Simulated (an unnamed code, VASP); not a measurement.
**Ir in VASP and in the unnamed code**

```
CELL_PARAMETERS angstrom
0.00000 1.92209 1.92209
1.92209 0.00000 1.92209
1.92209 1.92209 0.00000
ATOMIC_POSITIONS crystal
Ir 0.00000 0.00000 0.00000
```

Alike in both runs: functional r2SCAN; k mesh 23 × 23 × 23; occupations fermi-dirac, width 0.05 eV; no spin polarisation.

The unnamed code relaxed the structure, and its values are those at the end. VASP's run is a single point on that final structure, the one shown.

|  | VASP | unnamed code |
| --- | --- | --- |
| version | VASP 6.6.1 | unnamed code |
| potentials or method | VASP PAW PBE potentials, release 64 (Ir_sv_GW) | PAW with the unnamed code's default frozen-core files, scalar-relativistic |
| plane-wave cutoff (eV) | 620 | 500 |
| valence electrons in the cell | 17 | 17 |

The unnamed code gave:

| Item | Value |
| --- | --- |
| pressure (GPa) | 0.0 |

Which values does VASP return?

Pressure (GPa): -0.9.

VASP's potentials were made for PBE, not for r2SCAN.

Spin-orbit coupling is off throughout.

How long it took:

|  | VASP | unnamed code |
| --- | --- | --- |
| wall time | not given | 26 s |
| run on | 1 core | 1 thread |
| processor | Intel Xeon Platinum 8488C (Sapphire Rapids) | Arm Neoverse V2 |
| launch command | `mpirun -np 1 vasp_std > vasp.out` | `dft run input.yaml --threads 1 --pin off --max-ram 3072MiB --backend cpu --events-out ev --progress --plain --runs-dir out` |

Each time is that of a single run on a host shared with other jobs, which can slow it. The unnamed code's time covers its whole relaxation, of 4 steps. The unnamed code was a development build.
